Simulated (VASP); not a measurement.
# MgSe (rocksalt type) (Fm-3m) in VASP: notebook

Runs on MgSe (rocksalt type). Level: PBE. Tasks: single point.

Everything below comes from runs of VASP 6.6.1. Logs are shortened: lines on timing, memory, paths and dates and some standing lists are left out, and cuts for length are marked.

### Step 1. The cell of the first run

Symmetry: Fm-3m, No. 225, cubic system. The conventional cell has a = 5.508 Å, b = 5.508 Å, c = 5.508 Å, α = 90.00°, β = 90.00°, γ = 90.00°. Mg (site symmetry m-3m) has 6 Se at 2.75 Å within 3.6 Å. Within 3.6 Å of Se (site symmetry m-3m) lie 6 Mg at 2.75 Å.

### Step 2. Single point, PBE

INCAR

```
  PREC = Accurate
  ENCUT = 600
  EDIFF = 1E-6
  ISMEAR = -1
  SIGMA = 0.08
  LREAL = F
  LASPH = T
  NELM = 120
  ALGO = Normal
  ISIF = 2
  LWAVE = F
  LCHARG = F
  GGA = PE
  NBANDS = 11
  GGA_COMPAT = F
```

KPOINTS

```
Automatic mesh
0
Gamma
  13 13 13
```

POSCAR

```
MgSe
1.0
    0.0000000000      2.7541031294      2.7541031294
    2.7541031294      0.0000000000      2.7541031294
    2.7541031294      2.7541031294      0.0000000000
Mg Se
1 1
Direct
    0.0000000000      0.0000000000      0.0000000000
    0.5000000000      0.5000000000      0.5000000000
```

Potentials or basis: VASP PAW PBE potentials, release 64 (Mg, Se).

On the command line:

```sh
$ cat potpaw_PBE.64/Mg/POTCAR potpaw_PBE.64/Se/POTCAR > POTCAR
$ mpirun -np 1 vasp_std > vasp.out
```

OUTCAR:

```text
PREC = Accurate
   ENCUT = 600
   EDIFF = 1E-6
   ISMEAR = -1
   LREAL = F
   LASPH = T
   NELM = 120
   ISIF = 2
   GGA = PE

 ion  position               nearest neighbor table
   1  0.000  0.000  0.000-   2 2.75   2 2.75   2 2.75   2 2.75   2 2.75   2 2.75
   2  0.500  0.500  0.500-   1 2.75   1 2.75   1 2.75   1 2.75   1 2.75   1 2.75

  LATTYP: Found a face centered cubic cell.
 ALAT       =     5.5082062588

  Lattice vectors:

 A1 = (   0.0000000000,   2.7541031294,   2.7541031294)
 A2 = (   2.7541031294,   0.0000000000,   2.7541031294)
 A3 = (   2.7541031294,   2.7541031294,   0.0000000000)

Analysis of symmetry for initial positions (statically):
=====================================================================
 Subroutine PRICEL returns:
 Original cell was already a primitive cell.

 Routine SETGRP: Setting up the symmetry group for a
 face centered cubic supercell.

 Subroutine GETGRP returns: Found 48 space group operations
 (whereof 48 operations were pure point group operations)
 out of a pool of 48 trial point group operations.

The static configuration has the point symmetry O_h .

Analysis of symmetry for dynamics (positions and initial velocities):
=====================================================================
 Subroutine PRICEL returns:
 Original cell was already a primitive cell.

 Routine SETGRP: Setting up the symmetry group for a
 face centered cubic supercell.

 Subroutine GETGRP returns: Found 48 space group operations
 (whereof 48 operations were pure point group operations)
 out of a pool of 48 trial point group operations.

The dynamic configuration has the point symmetry O_h .

 Subroutine INISYM returns: Found 48 space group operations
 (whereof 48 operations are pure point group operations),
 and found     1 'primitive' translations

----------------------------------------------------------------------------------------

                                     Primitive cell

  volume of cell :      41.7802

  direct lattice vectors                    reciprocal lattice vectors
     0.000000000  2.754103129  2.754103129    -0.181547305  0.181547305  0.181547305
     2.754103129  0.000000000  2.754103129     0.181547305 -0.181547305  0.181547305
     2.754103129  2.754103129  0.000000000     0.181547305  0.181547305 -0.181547305

  length of vectors
     3.894889998  3.894889998  3.894889998     0.314449156  0.314449156  0.314449156

  position of ions in fractional coordinates (direct lattice)
     0.000000000  0.000000000  0.000000000
     0.500000000  0.500000000  0.500000000

  ion indices of the primitive-cell ions
   primitive index   ion index
                 1           1
                 2           2

----------------------------------------------------------------------------------------

 KPOINTS: Automatic mesh

Automatic generation of k-mesh.
 Grid dimensions read from file:
 generate k-points for:   13   13   13

 Generating k-lattice:

  Cartesian coordinates                     Fractional coordinates (reciprocal lattice)
    -0.013965177  0.013965177  0.013965177     0.076923077  0.000000000  0.000000000
     0.013965177 -0.013965177  0.013965177     0.000000000  0.076923077  0.000000000
     0.013965177  0.013965177 -0.013965177     0.000000000  0.000000000  0.076923077

  Length of vectors
     0.024188397  0.024188397  0.024188397

  Shift w.r.t. Gamma in fractional coordinates (k-lattice)
     0.000000000  0.000000000  0.000000000

 Subroutine IBZKPT returns following result:
 ===========================================

 Found     84 irreducible k-points:

 Following reciprocal coordinates:
            Coordinates               Weight
  0.000000  0.000000  0.000000      1.000000
  0.076923  0.000000  0.000000      8.000000
  0.153846  0.000000  0.000000      8.000000
  0.230769  0.000000  0.000000      8.000000
  0.307692  0.000000  0.000000      8.000000
  0.384615  0.000000  0.000000      8.000000
[... 16 lines left out ...]
  0.384615  0.153846  0.000000     24.000000
  0.461538  0.153846  0.000000     24.000000
 [... further k-points ...]
   k-points           NKPTS =     84   k-points in BZ     NKDIM =     84   number of bands    NBANDS=     11
   number of dos      NEDOS =    301   number of ions     NIONS =      2
   total plane-waves  NPLWV =  32768
   dimension x,y,z NGX =    32 NGY =   32 NGZ =   32
   dimension x,y,z NGXF=    64 NGYF=   64 NGZF=   64
   ions per type =               1   1
   NGX,Y,Z   is equivalent  to a cutoff of  13.66, 13.66, 13.66 a.u.
   NGXF,Y,Z  is equivalent  to a cutoff of  27.32, 27.32, 27.32 a.u.
 SYSTEM =  unknown system
   PREC   = accura    normal or accurate (medium, high low for compatibility)
   ISTART =      0    job   : 0-new  1-cont  2-samecut
   ICHARG =      2    charge: 1-file 2-atom 10-const
   ISPIN  =      1    spin polarized calculation?
   LNONCOLLINEAR =      F non collinear calculations
   LSORBIT =      F    spin-orbit coupling
   LASPH  =      T    aspherical Exc in radial PAW
   ENCUT  =  600.0 eV  44.10 Ry    6.64 a.u.   7.78  7.78  7.78*2*pi/ulx,y,z
   NELM   =    120;   NELMIN=  2; NELMDL= -5     # of ELM steps
   EDIFF  = 0.1E-05   stopping-criterion for ELM
   LREAL  =      F    real-space projection
   EDIFFG = 0.1E-04   stopping-criterion for IOM
   NSW    =      0    number of steps for IOM
   IBRION =     -1    ionic relax: 0-MD 1-quasi-New 2-CG
   NFREE  =      0    steps in history (QN), initial steepest desc. (CG)
   ISIF   =      2    stress and relaxation
   ISYM   =      2    0-nonsym 1-usesym 2-fastsym
   POTIM  = 0.5000    time-step for ionic-motion
   TEBEG  =    0.0;   TEEND  =   0.0 temperature during run
   PSTRESS=    0.0 pullay stress
   NELECT =       8.0000    total number of electrons
   NUPDOWN=      -1.0000    fix difference up-down
   EMIN   =  10.00;   EMAX   =-10.00  energy-range for DOS
   EFERMI =   0.00;   METHOD = LEGACY
   ISMEAR =    -1;   SIGMA  =   0.08  broadening in eV -4-tet -1-fermi 0-gaus
   EFERMI_NEDOS =   21; number of points for ismear=-14 and -15
   IALGO  =     38    algorithm
   IMIX   =      4    mixing-type and parameters
     AMIX     =   0.40;   BMIX     =  1.00
     AMIX_MAG =   1.60;   BMIX_MAG =  1.00
  volume/ion in A,a.u.               =      20.89       140.97
  Fermi-wavevector in a.u.,A,eV,Ry     =   0.943586  1.783118 12.113998  0.890354
  Thomas-Fermi vector in A             =   2.071307
   LORBIT       =      0    0 simple, 1 ext, 2 COOP (PROOUT), +10 PAW based schemes
   GGA     = PE    functional components
   LHFCALC =     F    Hartree Fock is set to
   AEXX    =    0.0000 exact exchange contribution
   IVDW    =     0    specifies the selected vdW correction
   LEPSILON=     F    determine dielectric tensor
   LRPA    =     F    only Hartree local field effects (RPA)
 non-spin polarized calculation
  energy-cutoff  :      600.00
  volume of cell :       41.78
 maximum number of plane-waves:      1411
   NGX = 15   NGY = 15   NGZ = 15

 number of electron       8.0000001 magnetization

 Free energy of the ion-electron system (eV)
  ---------------------------------------------------
  ext. energy  EPLUGINS =         0.00000000
  ---------------------------------------------------
  free energy    TOTEN  =        -7.49099200 eV

  energy without entropy =       -7.49099155  energy(sigma->0) =       -7.49099178

 E-fermi :   3.9437     XC(G=0):  -9.3637

 val. band max:        2.9670923045   @ k =   0.0000   0.0000   0.0000
 cond. band min:       4.7774714673   @ k =   0.4615   0.4615   0.0000
 fundamental gap:      1.8103791628
 Fermi energy:         3.9437201620

 k-point     1 :       0.0000    0.0000    0.0000
  band No.  band energies     occupation
      1      -9.8070      2.00000
      2       2.9671      1.99999
      3       2.9671      1.99999
      4       2.9671      1.99999
      5       5.3579      0.00000
      6      10.3890      0.00000
      7      10.3890      0.00000
      8      10.3890      0.00000
      9      12.8800      0.00000
     10      12.8800      0.00000
     11      13.9073      0.00000

 k-point     2 :       0.0769    0.0000    0.0000
  band No.  band energies     occupation
      1      -9.7587      2.00000
      2       2.4076      2.00000
      3       2.9294      1.99999
      4       2.9294      1.99999
      5       5.8454      0.00000
      6      10.1984      0.00000
      7      10.4988      0.00000
      8      10.4988      0.00000
      9      12.2518      0.00000
     10      12.2518      0.00000
     11      13.8101      0.00000

 k-point     3 :       0.1538    0.0000    0.0000
  band No.  band energies     occupation
      1      -9.6194      2.00000
      2       1.3598      2.00000
      3       2.8301      2.00000
      4       2.8301      2.00000
      5       6.5909      0.00000
      6      10.0375      0.00000
      7      10.5712      0.00000
      8      10.5712      0.00000
      9      11.7828      0.00000
     10      11.7828      0.00000
     11      13.3793      0.00000

 k-point     4 :       0.2308    0.0000    0.0000
  band No.  band energies     occupation
      1      -9.4071      2.00000
      2       0.2864      2.00000
      3       2.7007      2.00000
      4       2.7007      2.00000
      5       6.9601      0.00000
      6      10.1288      0.00000
      7      10.1288      0.00000
      8      10.4005      0.00000
      9      12.2703      0.00000
     10      12.2703      0.00000
     11      12.9156      0.00000

 k-point     5 :       0.3077    0.0000    0.0000
  band No.  band energies     occupation
      1      -9.1567      2.00000
      2      -0.6589      2.00000
      3       2.5749      2.00000
      4       2.5749      2.00000
      5       6.9534      0.00000
      6       9.6144      0.00000
      7       9.6144      0.00000
      8      11.1102      0.00000
      9      12.7122      0.00000
     10      13.2708      0.00000
     11      13.2708      0.00000
[... 211 lines left out ...]
 k-point    21 :       0.2308    0.1538    0.0000
  band No.  band energies     occupation
      1      -9.4018      2.00000
      2       0.7427      2.00000
      3       2.2986      2.00000
      4       2.3247      2.00000
      5       7.4525      0.00000
      6       8.8701      0.00000
      7       9.5264      0.00000
      8      11.4746      0.00000
      9      11.8986      0.00000
     10      13.4154      0.00000
     11      14.8056      0.00000

 k-point    22 :       0.3077    0.1538    0.0000
  band No.  band energies     occupation
      1      -9.1877      2.00000
      2      -0.0703      2.00000
      3       2.1151      2.00000
      4       2.1528      2.00000
      5       7.4581      0.00000
      6       8.9445      0.00000
      7       9.4858      0.00000
      8      11.0618      0.00000
      9      12.7030      0.00000
     10      14.1851      0.00000
     11      14.6261      0.00000

 k-point    23 :       0.3846    0.1538    0.0000
  band No.  band energies     occupation
      1      -8.9558      2.00000
      2      -0.8025      2.00000
      3       1.8517      2.00000
      4       2.0749      2.00000
      5       7.3200      0.00000
      6       8.7819      0.00000
      7      10.2683      0.00000
      8      10.5200      0.00000
      9      13.2563      0.00000
     10      14.9012      0.00000
     11      15.3849      0.00000

 k-point    24 :       0.4615    0.1538    0.0000
  band No.  band energies     occupation
      1      -8.7636      2.00000
      2      -1.3277      2.00000
      3       1.5980      2.00000
      4       2.0754      2.00000
      5       7.2622      0.00000
      6       8.6173      0.00000
      7      10.0625      0.00000
      8      11.3824      0.00000
      9      13.3428      0.00000
     10      15.5553      0.00000
     11      16.8223      0.00000

 [... further k-points ...]

------------------------ aborting loop because EDIFF is reached ----------------------------------------

  FORCE on cell =-STRESS in cart. coord.  units (eV):
  Direction    XX          YY          ZZ          XY          YZ          ZX
  --------------------------------------------------------------------------------------
  -------------------------------------------------------------------------------------
  Total       -0.0323851     -0.0323851     -0.0323851      0.0000000      0.0000000     -0.0000000
  in kB       -1.2418942     -1.2418942     -1.2418942      0.0000000      0.0000000     -0.0000000
  external PRESSURE =      -1.2418942 kB  Pullay stress =       0.0000000 kB

 VOLUME and BASIS-vectors are now :
 -----------------------------------------------------------------------------
  energy-cutoff  :      600.00
  volume of cell :       41.78
      direct lattice vectors                 reciprocal lattice vectors
     0.000000000  2.754103129  2.754103129    -0.181547305  0.181547305  0.181547305
     2.754103129  0.000000000  2.754103129     0.181547305 -0.181547305  0.181547305
     2.754103129  2.754103129  0.000000000     0.181547305  0.181547305 -0.181547305

 POSITION                                       TOTAL-FORCE (eV/Angst)
 -----------------------------------------------------------------------------------
      0.00000      0.00000      0.00000        -0.000000      0.000000     -0.000000
      2.75410      2.75410      2.75410         0.000000     -0.000000      0.000000
 -----------------------------------------------------------------------------------
    total drift:                               -0.000000     -0.000000      0.000000

  FREE ENERGIE OF THE ION-ELECTRON SYSTEM (eV)
  ---------------------------------------------------
  free  energy   TOTEN  =        -7.4909920037 eV

  energy  without entropy=       -7.4909915479  energy(sigma->0) =       -7.49099178
```

Wall time 53 s (1 thread of Intel Xeon 8259CL, shared host); peak memory 0.21 GiB.

Results:

| Quantity | Value |
| --- | --- |
| Free energy | -7.4910 eV |
| Pressure | -0.1 GPa |
| Band gap on the k mesh | 1.81 eV (least direct gap 2.39 eV) |

Levels at points of the mesh, in eV from the valence-band top:
```csv
k point,band 1,band 2,band 3,band 4,band 5,band 6,band 7,band 8
"(0.00, 0.00, 0.00)",-12.77,0.00,0.00,0.00,2.39,7.42,7.42,7.42
```

Caveat: an odd mesh through Γ misses points on the zone boundary, where band edges can lie.

### Step 3. Single point, PBE (17.28 Å³/atom)

This run uses another cell than the first one, of 17.28 Å³/atom.

INCAR

```
SYSTEM = MgSe
PREC     = Accurate       ! precision mode
ENCUT    = 600            ! plane-wave cutoff, eV
EDIFF    = 1E-6           ! SCF threshold, eV
ISMEAR   = -1             ! smearing method
SIGMA    = 0.08           ! smearing width, eV
LREAL    = .False.        ! projectors in reciprocal space
LASPH    = .True.         ! aspherical terms in the spheres
NELM     = 120            ! most SCF steps
ALGO     = Normal         ! electronic algorithm
ISIF     = 2              ! what is computed and relaxed
LWAVE    = .False.        ! write WAVECAR
LCHARG   = .True.         ! write CHGCAR
GGA      = PE             ! functional
LELF     = .True.         ! ELF
LVHAR    = .True.       
NBANDS   = 11             ! bands
GGA_COMPAT= .False.
```

KPOINTS

```
Automatic mesh
0
Gamma
  14 14 14
  0 0 0
```

POSCAR

```
MgSe
1.0
    0.0000000000      2.5851279024      2.5851279024
    2.5851279024      0.0000000000      2.5851279024
    2.5851279024      2.5851279024      0.0000000000
Mg Se
1 1
Direct
    0.0000000000      0.0000000000      0.0000000000
    0.5000000000      0.5000000000      0.5000000000
```

Potentials or basis: VASP PAW PBE potentials, release 64 (Mg, Se).

On the command line:

```sh
$ cat potpaw_PBE.64/Mg/POTCAR potpaw_PBE.64/Se/POTCAR > POTCAR
$ mpirun -np 1 vasp_std > vasp.out
```

Run time: 67 s. Hardware: 1 thread of Intel Xeon 8259CL, shared host; peak memory 0.21 GiB.

It converged, with:

| Quantity | Value |
| --- | --- |
| Free energy | -7.1693 eV |
| Pressure | 17.0 GPa |
| Band gap on the k mesh | 2.06 eV (least direct gap 3.80 eV) |

Levels at points of the mesh, in eV from the valence-band top:
```
           k point  band 1  band 2  band 3  band 4  band 5  band 6  band 7  band 8
(0.00, 0.00, 0.00)  -13.95    0.00    0.00    0.00    3.80    7.30    7.30    7.30
(0.50, 0.00, 0.00)  -12.40   -5.90   -0.80   -0.80    4.01    6.27    6.27    9.72
(0.50, 0.50, 0.00)  -11.94   -5.21   -2.22   -2.22    2.06    3.42   13.25   13.38
```

Caveat: the cell stands under pressure.

[end of part 1 of 2]
